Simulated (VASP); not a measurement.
# InP in VASP: settings compared, part 2 of 2

VASP 6.6.1. The steps go on from the part before.

**4. Single point, LDA**

This run uses another cell than the first one.

Contents of INCAR:

```
SYSTEM = InP
PREC     = Accurate       ! precision mode
ENCUT    = 400            ! plane-wave cutoff, eV
EDIFF    = 1E-6           ! SCF threshold, eV
ISMEAR   = 0              ! smearing method
SIGMA    = 0.02           ! smearing width, eV
LREAL    = .False.        ! projectors in reciprocal space
LASPH    = .True.         ! aspherical terms in the spheres
NELM     = 120            ! most SCF steps
ALGO     = Normal         ! electronic algorithm
ISIF     = 2              ! what is computed and relaxed
LWAVE    = .False.        ! write WAVECAR
LCHARG   = .True.         ! write CHGCAR
LDIPOL   = .True.       
IDIPOL   = 3            
DIPOL    = 0.5 0.5 0.500
GGA      = CA             ! functional
LELF     = .True.         ! ELF
LVHAR    = .True.       
LVACPOTAV= .True.       
NBANDS   = 16             ! bands
GGA_COMPAT= .False.      
NELMDL   = -8
```

Contents of KPOINTS:

```
Automatic mesh
0
Gamma
  9 9 1
  0 0 0
```

Contents of POSCAR:

```
InP
1.0
    3.8790000000      0.0000000000      0.0000000000
   -1.9395000000      3.3593125413      0.0000000000
    0.0000000000      0.0000000000     28.0000000000
In P
1 1
Direct
    0.3333333333      0.6666666667      0.5000000000
    0.6666666667      0.3333333333      0.5000000000
```

Potentials or basis: VASP PAW LDA potentials, release 64 (In_d, P).

Launch:

```bash
$ cat potpaw_LDA.64/In_d/POTCAR potpaw_LDA.64/P/POTCAR > POTCAR
$ mpirun -np 1 vasp_std > vasp.out
```

OUTCAR:

```text
SYSTEM = InP
   PREC = Accurate
   ENCUT = 400
   EDIFF = 1E-6
   ISMEAR = 0
   LREAL = .False.
   LASPH = .True.
   NELM = 120
   ISIF = 2
   GGA = CA
   NELMDL = -8

 ion  position               nearest neighbor table
   1  0.333  0.667  0.500-   2 2.24   2 2.24   2 2.24
   2  0.667  0.333  0.500-   1 2.24   1 2.24   1 2.24

  LATTYP: Found a hexagonal cell.
 ALAT       =     3.8790000000
 C/A-ratio  =     7.2183552462

  Lattice vectors:

 A1 = (   3.8790000000,   0.0000000000,   0.0000000000)
 A2 = (  -1.9395000000,   3.3593125413,   0.0000000000)
 A3 = (   0.0000000000,   0.0000000000,  28.0000000000)

Analysis of symmetry for initial positions (statically):
=====================================================================
 Subroutine PRICEL returns:
 Original cell was already a primitive cell.

 Routine SETGRP: Setting up the symmetry group for a
 hexagonal supercell.

 Subroutine GETGRP returns: Found 12 space group operations
 (whereof 12 operations were pure point group operations)
 out of a pool of 24 trial point group operations.

The static configuration has the point symmetry D_3h.

Analysis of symmetry for dynamics (positions and initial velocities):
=====================================================================
 Subroutine PRICEL returns:
 Original cell was already a primitive cell.

 Routine SETGRP: Setting up the symmetry group for a
 hexagonal supercell.

 Subroutine GETGRP returns: Found 12 space group operations
 (whereof 12 operations were pure point group operations)
 out of a pool of 24 trial point group operations.

The dynamic configuration has the point symmetry D_3h.

 Subroutine INISYM returns: Found 12 space group operations
 (whereof 12 operations are pure point group operations),
 and found     1 'primitive' translations

----------------------------------------------------------------------------------------

                                     Primitive cell

  volume of cell :     364.8617

  direct lattice vectors                    reciprocal lattice vectors
     3.879000000  0.000000000  0.000000000     0.257798402  0.148839977  0.000000000
    -1.939500000  3.359312541  0.000000000     0.000000000  0.297679953  0.000000000
     0.000000000  0.000000000 28.000000000     0.000000000  0.000000000  0.035714286

  length of vectors
     3.879000000  3.879000000 28.000000000     0.297679953  0.297679953  0.035714286

  position of ions in fractional coordinates (direct lattice)
     0.333333333  0.666666667  0.500000000
     0.666666667  0.333333333  0.500000000

  ion indices of the primitive-cell ions
   primitive index   ion index
                 1           1
                 2           2

----------------------------------------------------------------------------------------

 KPOINTS: Automatic mesh

Automatic generation of k-mesh.
 Grid dimensions read from file:
 generate k-points for:    9    9    1

 Generating k-lattice:

  Cartesian coordinates                     Fractional coordinates (reciprocal lattice)
     0.028644267  0.016537775  0.000000000     0.111111111 -0.000000000  0.000000000
     0.000000000  0.033075550  0.000000000     0.000000000  0.111111111  0.000000000
     0.000000000  0.000000000  0.035714286     0.000000000  0.000000000  1.000000000

  Length of vectors
     0.033075550  0.033075550  0.035714286

  Shift w.r.t. Gamma in fractional coordinates (k-lattice)
     0.000000000  0.000000000  0.000000000

 Subroutine IBZKPT returns following result:
 ===========================================

 Found     12 irreducible k-points:

 Following reciprocal coordinates:
            Coordinates               Weight
  0.000000  0.000000  0.000000      1.000000
  0.111111  0.000000  0.000000      6.000000
  0.222222  0.000000  0.000000      6.000000
  0.333333  0.000000  0.000000      6.000000
  0.444444  0.000000  0.000000      6.000000
  0.111111  0.111111  0.000000      6.000000
  0.222222  0.111111  0.000000     12.000000
  0.333333  0.111111  0.000000     12.000000
  0.444444  0.111111  0.000000      6.000000
  0.222222  0.222222  0.000000      6.000000
  0.333333  0.222222  0.000000     12.000000
  0.333333  0.333333  0.000000      2.000000
   k-points           NKPTS =     12   k-points in BZ     NKDIM =     12   number of bands    NBANDS=     16
   number of dos      NEDOS =    301   number of ions     NIONS =      2
   total plane-waves  NPLWV = 150528
   dimension x,y,z NGX =    28 NGY =   28 NGZ =  192
   dimension x,y,z NGXF=    56 NGYF=   56 NGZF=  384
   ions per type =               1   1
   NGX,Y,Z   is equivalent  to a cutoff of  12.00, 12.00, 11.40 a.u.
   NGXF,Y,Z  is equivalent  to a cutoff of  24.00, 24.00, 22.80 a.u.
 SYSTEM =  InP
   PREC   = accura    normal or accurate (medium, high low for compatibility)
   ISTART =      0    job   : 0-new  1-cont  2-samecut
   ICHARG =      2    charge: 1-file 2-atom 10-const
   ISPIN  =      1    spin polarized calculation?
   LNONCOLLINEAR =      F non collinear calculations
   LSORBIT =      F    spin-orbit coupling
   LASPH  =      T    aspherical Exc in radial PAW
   ENCUT  =  400.0 eV  29.40 Ry    5.42 a.u.   6.33  6.33 45.66*2*pi/ulx,y,z
   NELM   =    120;   NELMIN=  2; NELMDL= -8     # of ELM steps
   EDIFF  = 0.1E-05   stopping-criterion for ELM
   LREAL  =      F    real-space projection
   EDIFFG = 0.1E-04   stopping-criterion for IOM
   NSW    =      0    number of steps for IOM
   IBRION =     -1    ionic relax: 0-MD 1-quasi-New 2-CG
   NFREE  =      0    steps in history (QN), initial steepest desc. (CG)
   ISIF   =      2    stress and relaxation
   ISYM   =      2    0-nonsym 1-usesym 2-fastsym
   POTIM  = 0.5000    time-step for ionic-motion
   TEBEG  =    0.0;   TEEND  =   0.0 temperature during run
   PSTRESS=    0.0 pullay stress
   NELECT =      18.0000    total number of electrons
   NUPDOWN=      -1.0000    fix difference up-down
   EMIN   =  10.00;   EMAX   =-10.00  energy-range for DOS
   EFERMI =   0.00;   METHOD = LEGACY
   ISMEAR =     0;   SIGMA  =   0.02  broadening in eV -4-tet -1-fermi 0-gaus
   EFERMI_NEDOS =   21; number of points for ismear=-14 and -15
   IALGO  =     38    algorithm
   IMIX   =      4    mixing-type and parameters
     AMIX     =   0.40;   BMIX     =  1.00
     AMIX_MAG =   1.60;   BMIX_MAG =  1.00
  volume/ion in A,a.u.               =     182.43      1231.10
  Fermi-wavevector in a.u.,A,eV,Ry     =   0.600422  1.134632  4.904982  0.360506
  Thomas-Fermi vector in A             =   1.652274
   LORBIT       =      0    0 simple, 1 ext, 2 COOP (PROOUT), +10 PAW based schemes
   GGA     = CA    functional components
   LHFCALC =     F    Hartree Fock is set to
   AEXX    =    0.0000 exact exchange contribution
   IVDW    =     0    specifies the selected vdW correction
   LEPSILON=     F    determine dielectric tensor
   LRPA    =     F    only Hartree local field effects (RPA)
 non-spin polarized calculation
 Gauss-broadening in eV      SIGMA  =   0.02
  energy-cutoff  :      400.00
  volume of cell :      364.86
 maximum number of plane-waves:      6655
 NGX is ok and might be reduce to    28
   NGX = 13   NGY = 13   NGZ = 91

 number of electron      17.9999990 magnetization

 dipolmoment           0.000000      0.000000      0.000000 electrons x Angstroem

 Free energy of the ion-electron system (eV)
  ---------------------------------------------------
  ext. energy  EPLUGINS =         0.00000000
  ---------------------------------------------------
  free energy    TOTEN  =        -7.93369242 eV

  energy without entropy =       -7.93369242  energy(sigma->0) =       -7.93369242

 E-fermi :  -3.7824     XC(G=0):  -1.6739

 val. band max:       -3.9247817404   @ k =   0.3333   0.3333   0.0000
 cond. band min:      -1.7088495542   @ k =   0.0000   0.0000   0.0000
 fundamental gap:      2.2159321862
 Fermi energy:        -3.7824246056

 k-point     1 :       0.0000    0.0000    0.0000
  band No.  band energies     occupation
      1     -18.6579      2.00000
      2     -18.4593      2.00000
      3     -18.4593      2.00000
      4     -18.0276      2.00000
      5     -18.0276      2.00000
      6     -14.9628      2.00000
[... 205 lines left out ...]
      3     -18.2203      2.00000
      4     -18.0919      2.00000
      5     -18.0675      2.00000
      6     -12.7495      2.00000
[... 8 lines left out ...]
     15       4.8613      0.00000
     16       5.3195      0.00000

------------------------ aborting loop because EDIFF is reached ----------------------------------------

  FORCE on cell =-STRESS in cart. coord.  units (eV):
  Direction    XX          YY          ZZ          XY          YZ          ZX
  --------------------------------------------------------------------------------------
  -------------------------------------------------------------------------------------
  Total        8.5698979      8.5698979     -0.0167362      0.0000000      0.0000000      0.0000000
  in kB       37.6320613     37.6320613     -0.0734917      0.0000000      0.0000000      0.0000000
  external PRESSURE =      25.0635436 kB  Pullay stress =       0.0000000 kB

 VOLUME and BASIS-vectors are now :
 -----------------------------------------------------------------------------
  energy-cutoff  :      400.00
  volume of cell :      364.86
      direct lattice vectors                 reciprocal lattice vectors
     3.879000000  0.000000000  0.000000000     0.257798402  0.148839977  0.000000000
    -1.939500000  3.359312541  0.000000000     0.000000000  0.297679953  0.000000000
     0.000000000  0.000000000 28.000000000     0.000000000  0.000000000  0.035714286

 POSITION                                       TOTAL-FORCE (eV/Angst)
 -----------------------------------------------------------------------------------
     -0.00000      2.23954     14.00000         0.000000     -0.000000      0.000000
      1.93950      1.11977     14.00000        -0.000000      0.000000      0.000000
 -----------------------------------------------------------------------------------
    total drift:                               -0.000002      0.000001     -0.000000

  FREE ENERGIE OF THE ION-ELECTRON SYSTEM (eV)
  ---------------------------------------------------
  free  energy   TOTEN  =        -7.9336924187 eV

  energy  without entropy=       -7.9336924187  energy(sigma->0) =       -7.93369242

 vacuum level on the upper side and lower side of the slab         1.366         1.366
```

Wall time 96 s (1 thread of Intel Xeon 8481C, shared host); peak memory 0.31 GiB.

Results:

```yaml
Free_energy: -7.9337 eV
Band_gap_on_the_k_mesh: 2.22 eV (least direct gap 2.25 eV)
```

Levels at points of the mesh, in eV from the valence-band top:
```tsv
k point	band 7	band 8	band 9	band 10	band 11	band 12
(0.00, 0.00, 0.00)	-2.50	-0.03	-0.03	2.22	4.29	4.86
```

Caveat: spin-orbit coupling is left out, which moves the levels of the heavy elements.

**5. Single point, LDA**

This run uses another cell than the first one.

Contents of INCAR:

```
SYSTEM = InP
PREC = Accurate ; ENCUT = 400
EDIFF = 1E-6 ; ISMEAR = 0
SIGMA = 0.02 ; LREAL = .FALSE.
LASPH = .TRUE. ; NELM = 120
ALGO = Normal ; ISIF = 2
LWAVE = .FALSE. ; LCHARG = .FALSE.
LDIPOL = .TRUE. ; IDIPOL = 3
DIPOL = 0.5 0.5 0.500 ; GGA = CA
NBANDS = 16 ; GGA_COMPAT = .FALSE.
NELMDL = -8
```

Contents of KPOINTS:

```
regular mesh
0
G
  9 9 1
  0 0 0
```

Contents of POSCAR:

```
InP
1.0
    4.0790000000      0.0000000000      0.0000000000
   -2.0395000000      3.5325176220      0.0000000000
    0.0000000000      0.0000000000     28.0000000000
In P
1 1
Direct
    0.3333333333      0.6666666667      0.5000000000
    0.6666666667      0.3333333333      0.5000000000
```

Launch:

```bash
$ cat potpaw_LDA.64/In_d/POTCAR potpaw_LDA.64/P/POTCAR > POTCAR
$ mpirun -np 1 vasp_std > vasp.out
```

Wall time 99 s (1 thread of Intel Xeon 8481C, shared host); peak memory 0.31 GiB.

The run converged. Its results:

* Free energy: -8.4595 eV
* Band gap on the k mesh: 1.10 eV (least direct gap 1.52 eV)

Levels at points of the mesh, in eV from the valence-band top:
```tsv
k point	band 5	band 6	band 7	band 8	band 9	band 10	band 11	band 12	band 13	band 14
(0.00, 0.00, 0.00)	-14.13	-10.65	-2.07	-0.42	-0.42	1.10	4.29	4.80	4.80	4.83
```

Caveat: spin-orbit coupling is left out, which moves the levels of the heavy elements.

**6. Summary**

```csv
level,potentials or basis,cell,gap on the mesh (eV)
RPBE,"VASP PAW PBE potentials, release 64 (In_d, P)","a = 4.345, b = 4.345, c = 28.000 Å, angles 90.0, 90.0, 120.0°, 2 atoms",0.05
LDA,"VASP PAW LDA potentials, release 64 (In_d, P)","a = 4.145, b = 4.145, c = 28.000 Å, angles 90.0, 90.0, 120.0°, 2 atoms",0.75
LDA,"VASP PAW LDA potentials, release 64 (In_d, P)","a = 3.879, b = 3.879, c = 28.000 Å, angles 90.0, 90.0, 120.0°, 2 atoms",2.22
LDA,"VASP PAW LDA potentials, release 64 (In_d, P)","a = 4.079, b = 4.079, c = 28.000 Å, angles 90.0, 90.0, 120.0°, 2 atoms",1.10
```

Alike in all rows: task single point; no spin polarisation; k mesh 9 × 9 × 1; cutoff (eV) 400; smearing gaussian 0.02 eV.

Caveats: spin-orbit coupling is left out, which moves the levels of the heavy elements; semilocal functionals underestimate gaps, and a narrow one can read as zero (at least some runs); the PAW data sets were made with another functional, which shifts forces and pressure a little (at least some runs).

Absolute energies hang on the potentials; compare differences alone.
